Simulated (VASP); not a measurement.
# Ga2S (P6/mmm) in VASP: single point with PBE

Aim: the single point of Ga2S with PBE.

Program: VASP 6.6.1. These are calculated values, not measurements. Logs are shortened: lines on timing, memory, paths and dates and some standing lists are left out, and cuts for length are marked.

## 1. The cell of the first run

The structure is hexagonal, space group P6/mmm (No. 191). Conventional cell: a = 5.057 Å, b = 5.057 Å, c = 2.526 Å, α = 90.00°, β = 90.00°, γ = 120.00°. Ga (site symmetry -6m2) has 5 Ga at 2.53 to 2.92 Å and 3 S at 2.92 Å within 3.3 Å. S (site symmetry 6/mmm) has 2 S at 2.53 Å and 6 Ga at 2.92 Å within 3.3 Å.

## 2. Single point, PBE

INCAR

```
SYSTEM = Ga2S
ALGO = Normal
EDIFF = 1E-6
ENCUT = 500
GGA = PE
GGA_COMPAT = .False.
ISIF = 2
ISMEAR = -5
LASPH = .True.
LCHARG = .False.
LREAL = .False.
LWAVE = .False.
NBANDS = 23
NELM = 120
PREC = Accurate
SIGMA = 0.1
```

KPOINTS

```
k-points
0
Gamma
  12 12 18
  0 0 0
```

POSCAR

```
Ga2S
1.0
    5.0568565342      0.0000000000      0.0000000000
   -2.5284282671      4.3793662220      0.0000000000
    0.0000000000      0.0000000000      2.5259610590
Ga S
2 1
Direct
    0.3333333333      0.6666666667      0.5000000000
    0.6666666667      0.3333333333      0.5000000000
    0.0000000000      0.0000000000      0.5000000000
```

Potentials or basis: VASP PAW PBE potentials, release 64 (Ga_d, S).

On the command line:

```bash
cat potpaw_PBE.64/Ga_d/POTCAR potpaw_PBE.64/S/POTCAR > POTCAR
mpirun -np 1 vasp_std > vasp.out
```

OUTCAR:

```text
SYSTEM = Ga2S
   EDIFF = 1E-6
   ENCUT = 500
   GGA = PE
   ISIF = 2
   ISMEAR = -5
   LASPH = .True.
   LREAL = .False.
   NELM = 120
   PREC = Accurate

 ion  position               nearest neighbor table
   1  0.333  0.667  0.500-   2 2.92   2 2.92   2 2.92
   2  0.667  0.333  0.500-   1 2.92   1 2.92   1 2.92
   3  0.000  0.000  0.500-

  LATTYP: Found a hexagonal cell.
 ALAT       =     5.0568565342
 C/A-ratio  =     0.4995121064

  Lattice vectors:

 A1 = (   5.0568565342,   0.0000000000,   0.0000000000)
 A2 = (  -2.5284282671,   4.3793662220,   0.0000000000)
 A3 = (   0.0000000000,   0.0000000000,   2.5259610590)

Analysis of symmetry for initial positions (statically):
=====================================================================
 Subroutine PRICEL returns:
 Original cell was already a primitive cell.

 Routine SETGRP: Setting up the symmetry group for a
 hexagonal supercell.

 Subroutine GETGRP returns: Found 24 space group operations
 (whereof 24 operations were pure point group operations)
 out of a pool of 24 trial point group operations.

The static configuration has the point symmetry D_6h.

Analysis of symmetry for dynamics (positions and initial velocities):
=====================================================================
 Subroutine PRICEL returns:
 Original cell was already a primitive cell.

 Routine SETGRP: Setting up the symmetry group for a
 hexagonal supercell.

 Subroutine GETGRP returns: Found 24 space group operations
 (whereof 24 operations were pure point group operations)
 out of a pool of 24 trial point group operations.

The dynamic configuration has the point symmetry D_6h.

 Subroutine INISYM returns: Found 24 space group operations
 (whereof 24 operations are pure point group operations),
 and found     1 'primitive' translations

----------------------------------------------------------------------------------------

                                     Primitive cell

  volume of cell :      55.9395

  direct lattice vectors                    reciprocal lattice vectors
     5.056856534  0.000000000  0.000000000     0.197751309  0.114171772  0.000000000
    -2.528428267  4.379366222  0.000000000     0.000000000  0.228343543  0.000000000
     0.000000000  0.000000000  2.525961059     0.000000000  0.000000000  0.395888922

  length of vectors
     5.056856534  5.056856534  2.525961059     0.228343543  0.228343543  0.395888922

  position of ions in fractional coordinates (direct lattice)
     0.333333333  0.666666667  0.500000000
     0.666666667  0.333333333  0.500000000
     0.000000000  0.000000000  0.500000000

  ion indices of the primitive-cell ions
   primitive index   ion index
                 1           1
                 2           2
                 3           3

----------------------------------------------------------------------------------------

 KPOINTS: k-points

Automatic generation of k-mesh.
 Grid dimensions read from file:
 generate k-points for:   12   12   18

 Generating k-lattice:

  Cartesian coordinates                     Fractional coordinates (reciprocal lattice)
     0.016479276  0.009514314  0.000000000     0.083333333  0.000000000  0.000000000
     0.000000000  0.019028629  0.000000000     0.000000000  0.083333333  0.000000000
     0.000000000  0.000000000  0.021993829     0.000000000  0.000000000  0.055555556

  Length of vectors
     0.019028629  0.019028629  0.021993829

  Shift w.r.t. Gamma in fractional coordinates (k-lattice)
     0.000000000  0.000000000  0.000000000

 TETIRR: Found   2637 inequivalent tetrahedra from    15552

 Subroutine IBZKPT returns following result:
 ===========================================

 Found    190 irreducible k-points:

 Following reciprocal coordinates:
            Coordinates               Weight
  0.000000  0.000000  0.000000      1.000000
  0.083333  0.000000  0.000000      6.000000
  0.166667 -0.000000  0.000000      6.000000
  0.250000  0.000000  0.000000      6.000000
  0.333333  0.000000  0.000000      6.000000
  0.416667  0.000000  0.000000      6.000000
[... 16 lines left out ...]
  0.250000  0.000000  0.055556     12.000000
  0.333333  0.000000  0.055556     12.000000
 [... further k-points ...]
   k-points           NKPTS =    190   k-points in BZ     NKDIM =    190   number of bands    NBANDS=     23
   number of dos      NEDOS =    301   number of ions     NIONS =      3
   total plane-waves  NPLWV =  28800
   dimension x,y,z NGX =    40 NGY =   40 NGZ =   18
   dimension x,y,z NGXF=    80 NGYF=   80 NGZF=   36
   ions per type =               2   1
   NGX,Y,Z   is equivalent  to a cutoff of  13.15, 13.15, 11.85 a.u.
   NGXF,Y,Z  is equivalent  to a cutoff of  26.30, 26.30, 23.69 a.u.
 SYSTEM =  Ga2S
   PREC   = accura    normal or accurate (medium, high low for compatibility)
   ISTART =      0    job   : 0-new  1-cont  2-samecut
   ICHARG =      2    charge: 1-file 2-atom 10-const
   ISPIN  =      1    spin polarized calculation?
   LNONCOLLINEAR =      F non collinear calculations
   LSORBIT =      F    spin-orbit coupling
   LASPH  =      T    aspherical Exc in radial PAW
   ENCUT  =  500.0 eV  36.75 Ry    6.06 a.u.   9.22  9.22  4.61*2*pi/ulx,y,z
   NELM   =    120;   NELMIN=  2; NELMDL= -5     # of ELM steps
   EDIFF  = 0.1E-05   stopping-criterion for ELM
   LREAL  =      F    real-space projection
   EDIFFG = 0.1E-04   stopping-criterion for IOM
   NSW    =      0    number of steps for IOM
   IBRION =     -1    ionic relax: 0-MD 1-quasi-New 2-CG
   NFREE  =      0    steps in history (QN), initial steepest desc. (CG)
   ISIF   =      2    stress and relaxation
   ISYM   =      2    0-nonsym 1-usesym 2-fastsym
   POTIM  = 0.5000    time-step for ionic-motion
   TEBEG  =    0.0;   TEEND  =   0.0 temperature during run
   PSTRESS=    0.0 pullay stress
   NELECT =      32.0000    total number of electrons
   NUPDOWN=      -1.0000    fix difference up-down
   EMIN   =  10.00;   EMAX   =-10.00  energy-range for DOS
   EFERMI =   0.00;   METHOD = LEGACY
   ISMEAR =    -5;   SIGMA  =   0.10  broadening in eV -4-tet -1-fermi 0-gaus
   EFERMI_NEDOS =   21; number of points for ismear=-14 and -15
   IALGO  =     38    algorithm
   IMIX   =      4    mixing-type and parameters
     AMIX     =   0.40;   BMIX     =  1.00
     AMIX_MAG =   1.60;   BMIX_MAG =  1.00
  volume/ion in A,a.u.               =      18.65       125.83
  Fermi-wavevector in a.u.,A,eV,Ry     =   1.358997  2.568133 25.128247  1.846874
  Thomas-Fermi vector in A             =   2.485783
   LORBIT       =      0    0 simple, 1 ext, 2 COOP (PROOUT), +10 PAW based schemes
   GGA     = PE    functional components
   LHFCALC =     F    Hartree Fock is set to
   AEXX    =    0.0000 exact exchange contribution
   IVDW    =     0    specifies the selected vdW correction
   LEPSILON=     F    determine dielectric tensor
   LRPA    =     F    only Hartree local field effects (RPA)
 non-spin polarized calculation
 Fermi weights with tetrahedron method with Bloechl corrections
  energy-cutoff  :      500.00
  volume of cell :       55.94
 maximum number of plane-waves:      1437
 NGX is ok and might be reduce to    40

 number of electron      31.9999994 magnetization

 Free energy of the ion-electron system (eV)
  ---------------------------------------------------
  ext. energy  EPLUGINS =         0.00000000
  ---------------------------------------------------
  free energy    TOTEN  =        -9.78695424 eV

  energy without entropy =       -9.78695424  energy(sigma->0) =       -9.78695424

 E-fermi :   5.7136     XC(G=0): -10.7475

 val. band max:        5.7507844287   @ k =   0.1667   0.0833   0.5000
 cond. band min:       5.6588556813   @ k =   0.3333   0.2500   0.2222
 fundamental gap:     -0.0919287474
 Fermi energy:         5.7135635320

 k-point     1 :       0.0000    0.0000    0.0000
  band No.  band energies     occupation
      1      -9.6475      2.00000
      2      -9.5580      2.00000
      3      -9.3287      2.00000
      4      -9.3287      2.00000
      5      -9.2780      2.00000
      6      -9.2780      2.00000
[... 15 lines left out ...]
     22      18.4710      0.00000
     23      18.4710      0.00000

 k-point     2 :       0.0833    0.0000    0.0000
  band No.  band energies     occupation
      1      -9.6446      2.00000
      2      -9.5592      2.00000
      3      -9.3371      2.00000
      4      -9.3368      2.00000
      5      -9.2824      2.00000
      6      -9.2686      2.00000
[... 15 lines left out ...]
     22      18.1504      0.00000
     23      18.6035      0.00000

 k-point     3 :       0.1667   -0.0000    0.0000
  band No.  band energies     occupation
      1      -9.6366      2.00000
      2      -9.5625      2.00000
      3      -9.3691      2.00000
      4      -9.3520      2.00000
      5      -9.2771      2.00000
      6      -9.2502      2.00000
[... 15 lines left out ...]
     22      17.6360      0.00000
     23      18.6428      0.00000

 k-point     4 :       0.2500    0.0000    0.0000
  band No.  band energies     occupation
      1      -9.6261      2.00000
      2      -9.5675      2.00000
      3      -9.4109      2.00000
      4      -9.3664      2.00000
      5      -9.2611      2.00000
      6      -9.2313      2.00000
[... 15 lines left out ...]
     22      17.3291      0.00000
     23      17.7915      0.00000

 k-point     5 :       0.3333    0.0000    0.0000
  band No.  band energies     occupation
      1      -9.6152      2.00000
      2      -9.5735      2.00000
      3      -9.4476      2.00000
      4      -9.3776      2.00000
      5      -9.2442      2.00000
      6      -9.2157      2.00000
[... 434 lines left out ...]
 k-point    22 :       0.1667   -0.0000    0.0556
  band No.  band energies     occupation
      1      -9.6173      2.00000
      2      -9.5407      2.00000
      3      -9.3643      2.00000
      4      -9.3504      2.00000
      5      -9.2742      2.00000
      6      -9.2490      2.00000
[... 15 lines left out ...]
     22      17.6902      0.00000
     23      18.0859      0.00000

 k-point    23 :       0.2500    0.0000    0.0556
  band No.  band energies     occupation
      1      -9.6064      2.00000
      2      -9.5460      2.00000
      3      -9.4036      2.00000
      4      -9.3648      2.00000
      5      -9.2589      2.00000
      6      -9.2302      2.00000
[... 15 lines left out ...]
     22      17.3784      0.00000
     23      17.7486      0.00000

 k-point    24 :       0.3333    0.0000    0.0556
  band No.  band energies     occupation
      1      -9.5952      2.00000
      2      -9.5523      2.00000
      3      -9.4388      2.00000
      4      -9.3759      2.00000
      5      -9.2425      2.00000
      6      -9.2146      2.00000
[... 15 lines left out ...]
     22      16.7354      0.00000
     23      17.3309      0.00000

 [... further k-points ...]

------------------------ aborting loop because EDIFF is reached ----------------------------------------

  FORCE on cell =-STRESS in cart. coord.  units (eV):
  Direction    XX          YY          ZZ          XY          YZ          ZX
  --------------------------------------------------------------------------------------
  -------------------------------------------------------------------------------------
  Total       -0.1147772     -0.1147772      0.1729323      0.0000000     -0.0000000      0.0000000
  in kB       -3.2873625     -3.2873625      4.9529975      0.0000000     -0.0000000      0.0000000
  external PRESSURE =      -0.5405758 kB  Pullay stress =       0.0000000 kB

 VOLUME and BASIS-vectors are now :
 -----------------------------------------------------------------------------
  energy-cutoff  :      500.00
  volume of cell :       55.94
      direct lattice vectors                 reciprocal lattice vectors
     5.056856534  0.000000000  0.000000000     0.197751309  0.114171772  0.000000000
    -2.528428267  4.379366222  0.000000000     0.000000000  0.228343543  0.000000000
     0.000000000  0.000000000  2.525961059     0.000000000  0.000000000  0.395888922

 POSITION                                       TOTAL-FORCE (eV/Angst)
 -----------------------------------------------------------------------------------
     -0.00000      2.91958      1.26298         0.000000      0.000000      0.000000
      2.52843      1.45979      1.26298        -0.000000     -0.000000      0.000000
      0.00000      0.00000      1.26298        -0.000000      0.000000      0.000000
 -----------------------------------------------------------------------------------
    total drift:                               -0.000000     -0.000000      0.000000

  FREE ENERGIE OF THE ION-ELECTRON SYSTEM (eV)
  ---------------------------------------------------
  free  energy   TOTEN  =        -9.7869542381 eV

  energy  without entropy=       -9.7869542381  energy(sigma->0) =       -9.78695424
```

Run time: 3.2 min. Hardware: 1 thread of Intel Xeon 8259CL, shared host; peak memory 0.33 GiB.

Results:

```yaml
Free_energy: -9.7870 eV
Pressure: -0.1 GPa
Band_gap_on_the_k_mesh: zero (bands 16 and 17 overlap by 3.21 eV)
```

Stress tensor (GPa, compression positive):
```
-0.33  0.00  0.00
 0.00 -0.33  0.00
 0.00  0.00  0.50
```

Caveat: tetrahedron occupations give inexact forces and stress in metals.
